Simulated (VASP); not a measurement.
# GeH2W8C8 in VASP: further runs, part 2 of 2

VASP 6.6.1.

## Step 3: Single point, PBE

The input, INCAR:

```
SYSTEM = GeH2W8C8
ALGO     = Normal         ! electronic algorithm
EDIFF    = 1E-6           ! SCF threshold, eV
ENCUT    = 520            ! plane-wave cutoff, eV
GGA      = PE             ! functional
ISIF     = 2              ! what is computed and relaxed
ISMEAR   = 0              ! smearing method
LASPH    = .True.         ! aspherical terms in the spheres
LCHARG   = .False.        ! write CHGCAR
LREAL    = Auto         
LWAVE    = .False.        ! write WAVECAR
NBANDS   = 95             ! bands
NELM     = 60             ! most SCF steps
PREC     = Accurate       ! precision mode
SIGMA    = 0.05           ! smearing width, eV
```

The input, KPOINTS:

```
k-points
0
Gamma
  4 4 1
  0 0 0
```

The input, POSCAR:

```
GeH2W8C8
1.0
    5.6955400000      0.0000000000      0.0000000000
   -2.8477700000      4.9324820000      0.0000000000
    0.0000000000      0.0000000000     16.1959050000
W C Ge H
8 8 1 2
Direct
    0.0000000000      0.0000000000      0.0617440026
   -0.0005559704      0.0010522086      0.2398138295
    0.0000000000      0.5000000000      0.0617440026
   -0.0011704110      0.5011647280      0.2356257338
    0.5000000000      0.0000000000      0.0617440026
    0.4996786573      0.0003152571      0.2424722793
    0.5000000000      0.5000000000      0.0617440026
    0.4989432573      0.5005524602      0.2398146322
    0.3339109235      0.1660804844      0.1464309034
    0.3343409975      0.1656624393      0.3209180345
    0.3335864121      0.6678516009      0.1448885382
    0.3360874620      0.6661828670      0.3201567310
    0.8321464409      0.1664141907      0.1448875503
    0.8338078877      0.1639093665      0.3201550639
    0.8319208809      0.6680780589      0.1439769497
    0.8335404065      0.6664518999      0.3128711239
    0.0300733753      0.4699200119      0.3932623710
    0.3183975085      0.1816093804      0.3878170439
   -0.0668051065      0.5667992301      0.4674344533
```

Potentials or basis: VASP PAW PBE potentials, release 64 (W_sv, C, Ge_d, H).

The run is started by

```bash
$ cat potpaw_PBE.64/W_sv/POTCAR potpaw_PBE.64/C/POTCAR potpaw_PBE.64/Ge_d/POTCAR potpaw_PBE.64/H/POTCAR > POTCAR
$ mpirun -np 1 vasp_std > vasp.out
```

OUTCAR:

```text
SYSTEM = GeH2W8C8
   EDIFF = 1E-6
   ENCUT = 520
   GGA = PE
   ISIF = 2
   ISMEAR = 0
   LASPH = .True.
   LREAL = Auto
   NELM = 60
   PREC = Accurate

 ion  position               nearest neighbor table
   1  0.000  0.000  0.062-  15 2.11  13 2.13   9 2.14   7 2.85   3 2.85   3 2.85   7 2.85   5 2.85
                             5 2.85   2 2.88
   2  0.999  0.001  0.240-  16 2.03  14 2.08  10 2.11   9 2.24  13 2.25  15 2.26   6 2.84   8 2.84
                             4 2.85   8 2.85   4 2.85   6 2.85   1 2.88
   3  0.000  0.500  0.062-  13 2.13  11 2.13  15 2.13   4 2.82   5 2.85   1 2.85   1 2.85   5 2.85
                             7 2.85   7 2.85
   4  0.999  0.501  0.236-  16 2.06  14 2.15  12 2.15  13 2.21  11 2.21  15 2.22  17 2.57   3 2.82
                             2 2.85   8 2.85   6 2.85   6 2.85   2 2.85   8 2.85
   5  0.500  0.000  0.062-  13 2.12  11 2.12   9 2.14   7 2.85   3 2.85   7 2.85   3 2.85   1 2.85
                             1 2.85   6 2.93
   6  0.500  0.000  0.242-  10 2.07  14 2.07  12 2.07   9 2.26  11 2.28  13 2.28   8 2.84   2 2.84
                             4 2.85   4 2.85   2 2.85   8 2.85   5 2.93
   7  0.500  0.500  0.062-  15 2.11  11 2.13   9 2.14   5 2.85   1 2.85   5 2.85   1 2.85   3 2.85
                             3 2.85   8 2.88
   8  0.499  0.501  0.240-  16 2.03  12 2.08  10 2.11   9 2.24  11 2.25  15 2.26   6 2.84   2 2.84
                             4 2.85   2 2.85   4 2.85   6 2.85   7 2.88
   9  0.334  0.166  0.146-   5 2.14   1 2.14   7 2.14   2 2.24   8 2.24   6 2.26
  10  0.334  0.166  0.321-  18 1.09   6 2.07   8 2.11   2 2.11
  11  0.334  0.668  0.145-   5 2.12   3 2.13   7 2.13   4 2.21   8 2.25   6 2.28
  12  0.336  0.666  0.320-  17 1.93   6 2.07   8 2.08   4 2.15
  13  0.832  0.166  0.145-   5 2.12   3 2.13   1 2.13   4 2.21   2 2.25   6 2.28
  14  0.834  0.164  0.320-  17 1.93   6 2.07   2 2.08   4 2.15
  15  0.832  0.668  0.144-   7 2.11   1 2.11   3 2.13   4 2.22   2 2.26   8 2.26
  16  0.834  0.666  0.313-   8 2.03   2 2.03   4 2.06  17 2.34
  17  0.030  0.470  0.393-  19 1.54  12 1.93  14 1.93  16 2.34   4 2.57
  18  0.318  0.182  0.388-  10 1.09
  19  0.933  0.567  0.467-  17 1.54

  LATTYP: Found a hexagonal cell.
 ALAT       =     5.6955400000
 C/A-ratio  =     2.8436118437

  Lattice vectors:

 A1 = (   5.6955400000,   0.0000000000,   0.0000000000)
 A2 = (  -2.8477700000,   4.9324820000,   0.0000000000)
 A3 = (   0.0000000000,   0.0000000000,  16.1959050000)

Analysis of symmetry for initial positions (statically):
=====================================================================
 Subroutine PRICEL returns:
 Original cell was already a primitive cell.

 Routine SETGRP: Setting up the symmetry group for a
 hexagonal supercell.

 Subroutine GETGRP returns: Found  1 space group operations
 (whereof  1 operations were pure point group operations)
 out of a pool of 24 trial point group operations.

The static configuration has the point symmetry C_1 .

Analysis of symmetry for dynamics (positions and initial velocities):
=====================================================================
 Subroutine PRICEL returns:
 Original cell was already a primitive cell.

 Routine SETGRP: Setting up the symmetry group for a
 hexagonal supercell.

 Subroutine GETGRP returns: Found  1 space group operations
 (whereof  1 operations were pure point group operations)
 out of a pool of 24 trial point group operations.

[... 100 lines left out ...]
  0.500000  0.250000  0.000000      2.000000
   k-points           NKPTS =     10   k-points in BZ     NKDIM =     10   number of bands    NBANDS=     95
   number of dos      NEDOS =    301   number of ions     NIONS =     19
   total plane-waves  NPLWV = 211680
   dimension x,y,z NGX =    42 NGY =   42 NGZ =  120
   dimension x,y,z NGXF=    84 NGYF=   84 NGZF=  240
   ions per type =               8   8   1   2
   NGX,Y,Z   is equivalent  to a cutoff of  12.26, 12.26, 12.32 a.u.
   NGXF,Y,Z  is equivalent  to a cutoff of  24.52, 24.52, 24.64 a.u.
 SYSTEM =  GeH2W8C8
   PREC   = accura    normal or accurate (medium, high low for compatibility)
   ISTART =      0    job   : 0-new  1-cont  2-samecut
   ICHARG =      2    charge: 1-file 2-atom 10-const
   ISPIN  =      1    spin polarized calculation?
   LNONCOLLINEAR =      F non collinear calculations
   LSORBIT =      F    spin-orbit coupling
   LASPH  =      T    aspherical Exc in radial PAW
   ENCUT  =  520.0 eV  38.22 Ry    6.18 a.u.  10.59 10.59 30.11*2*pi/ulx,y,z
   NELM   =     60;   NELMIN=  2; NELMDL= -5     # of ELM steps
   EDIFF  = 0.1E-05   stopping-criterion for ELM
   LREAL  =      T    real-space projection
   EDIFFG = 0.1E-04   stopping-criterion for IOM
   NSW    =      0    number of steps for IOM
   IBRION =     -1    ionic relax: 0-MD 1-quasi-New 2-CG
   NFREE  =      0    steps in history (QN), initial steepest desc. (CG)
   ISIF   =      2    stress and relaxation
   ISYM   =      2    0-nonsym 1-usesym 2-fastsym
   POTIM  = 0.5000    time-step for ionic-motion
   TEBEG  =    0.0;   TEEND  =   0.0 temperature during run
   PSTRESS=    0.0 pullay stress
   NELECT =     160.0000    total number of electrons
   NUPDOWN=      -1.0000    fix difference up-down
   EMIN   =  10.00;   EMAX   =-10.00  energy-range for DOS
   EFERMI =   0.00;   METHOD = LEGACY
   ISMEAR =     0;   SIGMA  =   0.05  broadening in eV -4-tet -1-fermi 0-gaus
   EFERMI_NEDOS =   21; number of points for ismear=-14 and -15
   IALGO  =     38    algorithm
   IMIX   =      4    mixing-type and parameters
     AMIX     =   0.40;   BMIX     =  1.00
     AMIX_MAG =   1.60;   BMIX_MAG =  1.00
  volume/ion in A,a.u.               =      23.95       161.60
  Fermi-wavevector in a.u.,A,eV,Ry     =   1.155526  2.183627 18.167039  1.335240
  Thomas-Fermi vector in A             =   2.292154
   LORBIT       =      0    0 simple, 1 ext, 2 COOP (PROOUT), +10 PAW based schemes
   GGA     = PE    functional components
   LHFCALC =     F    Hartree Fock is set to
   AEXX    =    0.0000 exact exchange contribution
   IVDW    =     0    specifies the selected vdW correction
   LEPSILON=     F    determine dielectric tensor
   LRPA    =     F    only Hartree local field effects (RPA)
 non-spin polarized calculation
 Gauss-broadening in eV      SIGMA  =   0.05
  energy-cutoff  :      520.00
  volume of cell :      454.99
 maximum number of plane-waves:     12277
   NGX = 21   NGY = 21   NGZ = 61

 number of electron     160.0000027 magnetization

 Free energy of the ion-electron system (eV)
  ---------------------------------------------------
  ext. energy  EPLUGINS =         0.00000000
  ---------------------------------------------------
  free energy    TOTEN  =      -176.02097203 eV

  energy without entropy =     -176.01296588  energy(sigma->0) =     -176.01696895

 E-fermi :   1.4502     XC(G=0):  -6.8366

 val. band max:        1.4389981647   @ k =   0.0000   0.0000   0.0000
 cond. band min:       1.4814460101   @ k =  -0.2500   0.2500   0.0000
 fundamental gap:      0.0424478454
 Fermi energy:         1.4501763701

 k-point     1 :       0.0000    0.0000    0.0000
  band No.  band energies     occupation
      1     -72.3037      2.00000
      2     -72.2373      2.00000
      3     -72.2300      2.00000
      4     -72.2195      2.00000
      5     -72.0375      2.00000
      6     -71.8557      2.00000
[... 939 lines left out ...]
     91       4.3786      0.00000
     92       4.6864      0.00000
 [bands above 92 left out]

------------------------ aborting loop because EDIFF is reached ----------------------------------------

  FORCE on cell =-STRESS in cart. coord.  units (eV):
  Direction    XX          YY          ZZ          XY          YZ          ZX
  --------------------------------------------------------------------------------------
  -------------------------------------------------------------------------------------
  Total       16.9370942     16.2854447      0.4489973     -0.5642233     -0.1685412      0.2928861
  in kB       59.6408533     57.3461900      1.5810611     -1.9868082     -0.5934868      1.0313443
  external PRESSURE =      39.5227014 kB  Pullay stress =       0.0000000 kB

 VOLUME and BASIS-vectors are now :
 -----------------------------------------------------------------------------
  energy-cutoff  :      520.00
  volume of cell :      454.99
      direct lattice vectors                 reciprocal lattice vectors
     5.695540000  0.000000000  0.000000000     0.175575977  0.101368844  0.000000000
    -2.847770000  4.932482000  0.000000000     0.000000000  0.202737689  0.000000000
     0.000000000  0.000000000 16.195905000     0.000000000  0.000000000  0.061744003

 POSITION                                       TOTAL-FORCE (eV/Angst)
 -----------------------------------------------------------------------------------
      0.00000      0.00000      1.00000         0.043668      0.091533      0.046144
      5.68938      0.00519      3.88400         0.001996      0.006057     -0.015243
     -1.42389      2.46624      1.00000        -0.031616      0.018306     -0.611354
      4.26167      2.47199      3.81617         0.012152     -0.006806     -0.050397
      2.84777      0.00000      1.00000        -0.052307      0.030038      0.371652
      2.84504      0.00155      3.92706         0.007214     -0.004146     -0.022239
[... 11 lines left out ...]
      1.29626      0.89578      6.28105         0.188266     -0.108744     -0.003973
      3.70094      2.79573      7.57052        -0.046316      0.026744     -0.001412
 -----------------------------------------------------------------------------------
    total drift:                                0.002468     -0.001657     -0.002128

  FREE ENERGIE OF THE ION-ELECTRON SYSTEM (eV)
  ---------------------------------------------------
  free  energy   TOTEN  =      -176.0209720263 eV

  energy  without entropy=     -176.0129658831  energy(sigma->0) =     -176.01696895
```

Wall time 17 min (1 thread of Oxide Virtual Turin-like, shared host); peak memory 0.62 GiB.

What came out:

| Item | Value |
| --- | --- |
| Free energy | -176.0210 eV |
| Largest force | 0.612 eV/Å |
| Band gap on the k mesh | zero (bands 80 and 81 overlap by 0.77 eV) |

Forces in eV/Å, atoms in the order of the input:
```
W    0.044  0.092  0.046
W    0.002  0.006 -0.015
W   -0.032  0.018 -0.611
W    0.012 -0.007 -0.050
W   -0.052  0.030  0.372
W    0.007 -0.004 -0.022
W   -0.058 -0.084  0.046
W   -0.004 -0.005 -0.016
C    0.001  0.000 -0.003
C    0.062 -0.036  0.026
C    0.002 -0.001  0.005
C    0.002 -0.008  0.097
C    0.001 -0.001  0.005
C    0.008  0.002  0.097
C   -0.003  0.002  0.001
C    0.019 -0.011  0.079
Ge  -0.154  0.089 -0.051
H    0.188 -0.109 -0.004
H   -0.046  0.027 -0.001
```

Caveat: there is no dipole correction, which matters where the two faces differ; spin-orbit coupling is left out, which moves the levels of the heavy elements.

## Step 4: Single point, PBE

The input, INCAR:

```
SYSTEM = GeH2W8C8
PREC = Accurate
ENCUT = 520
EDIFF = 1E-6
ISMEAR = 0
SIGMA = 0.05
LREAL = Auto
LASPH = .TRUE.
NELM = 80
ALGO = Normal
ISIF = 2
LWAVE = .FALSE.
LCHARG = .TRUE.
GGA = PE
LELF = .TRUE.
LVHAR = .TRUE.
NBANDS = 95
```

The input, KPOINTS:

```
regular mesh
0
G
  4 4 1
  0 0 0
```

The input, POSCAR:

```
GeH2W8C8
1.0
    5.6955400000      0.0000000000      0.0000000000
   -2.8477700000      4.9324820000      0.0000000000
    0.0000000000      0.0000000000     16.1959050000
W C Ge H
8 8 1 2
Direct
    0.0000000000      0.0000000000      0.0617440026
   -0.0002957187      0.0001421191      0.2407413479
    0.0000000000      0.5000000000      0.0617440026
   -0.0004027283      0.5003898646      0.2340155119
    0.5000000000      0.0000000000      0.0617440026
    0.5006253611     -0.0006388265      0.2415448843
    0.5000000000      0.5000000000      0.0617440026
    0.4998437539      0.5002820081      0.2407427063
    0.3337741243      0.1662124667      0.1467888334
    0.3358730948      0.1641504216      0.3214093933
    0.3346607071      0.6675768913      0.1444190985
    0.3339199218      0.6659618829      0.3197810187
    0.8324137255      0.1653299495      0.1444189750
    0.8340274623      0.1660719694      0.3197773758
    0.8316803679      0.6683130319      0.1440828407
    0.8346599505      0.6653311659      0.3157003576
    0.0086172353      0.4913854729      0.3893757095
    0.3316995251      0.1682923526      0.3887822879
   -0.0393027528      0.5391964938      0.4788089952
```

The run is started by

```bash
$ cat potpaw_PBE.64/W_sv/POTCAR potpaw_PBE.64/C/POTCAR potpaw_PBE.64/Ge_d/POTCAR potpaw_PBE.64/H/POTCAR > POTCAR
$ mpirun -np 1 vasp_std > vasp.out
```

Wall time 24 min (1 thread of Oxide Virtual Turin-like, shared host); peak memory 0.62 GiB.

It converged, with:

| Quantity | Value |
| --- | --- |
| Free energy | -176.0674 eV |
| Largest force | 0.762 eV/Å |
| Band gap on the k mesh | zero (bands 80 and 81 overlap by 0.68 eV) |

Forces in eV/Å, atoms in the order of the input:
```
W    0.070  0.065  0.125
W    0.004  0.007 -0.003
W   -0.015  0.009 -0.761
W    0.008 -0.005 -0.026
W   -0.058  0.033  0.243
W   -0.003  0.002 -0.014
W   -0.022 -0.094  0.125
W   -0.004 -0.007 -0.004
C    0.001  0.000 -0.011
C    0.001 -0.001  0.050
C    0.008  0.006  0.003
C   -0.006 -0.007  0.080
C   -0.001 -0.010  0.003
C    0.004  0.010  0.081
C   -0.005  0.003  0.006
C    0.002 -0.001  0.076
Ge  -0.027  0.015  0.021
H    0.012 -0.007  0.015
H    0.031 -0.018 -0.011
```

Levels at points of the mesh, in eV from the Fermi level:
```csv
k point,band 79,band 80,band 81,band 82,band 83,band 84
"(0.00, 0.00, 0.00)",0.56,0.58,0.65,0.69,0.72,1.99
"(0.50, 0.00, 0.00)",-0.54,-0.33,-0.10,0.61,1.45,1.50
"(0.00, 0.50, 0.00)",-0.54,-0.33,-0.10,0.61,1.45,1.50
"(0.50, 0.50, 0.00)",-0.57,-0.24,-0.03,0.41,1.46,1.49
```

Caveat: there is no dipole correction, which matters where the two faces differ; spin-orbit coupling is left out, which moves the levels of the heavy elements.

## Step 5: Overview

| cell | gap on the mesh (eV) | largest force (eV/Å) |
| --- | --- | --- |
| as given, atomic positions A | none | 0.22 |
| as given, atomic positions B | none | 0.61 |
| as given, atomic positions C | none | 0.76 |

Alike in all rows: task single point; level PBE; potentials or basis VASP PAW PBE potentials, release 64 (W_sv, C, Ge_d, H); no spin polarisation; k mesh 4 × 4 × 1; cutoff (eV) 520; smearing gaussian 0.05 eV.

Caveats: there is no dipole correction, which matters where the two faces differ; spin-orbit coupling is left out, which moves the levels of the heavy elements.

Absolute energies hang on the potentials; compare differences alone.

The gap in the log of VASP goes by the Fermi energy; the results here count the filled bands.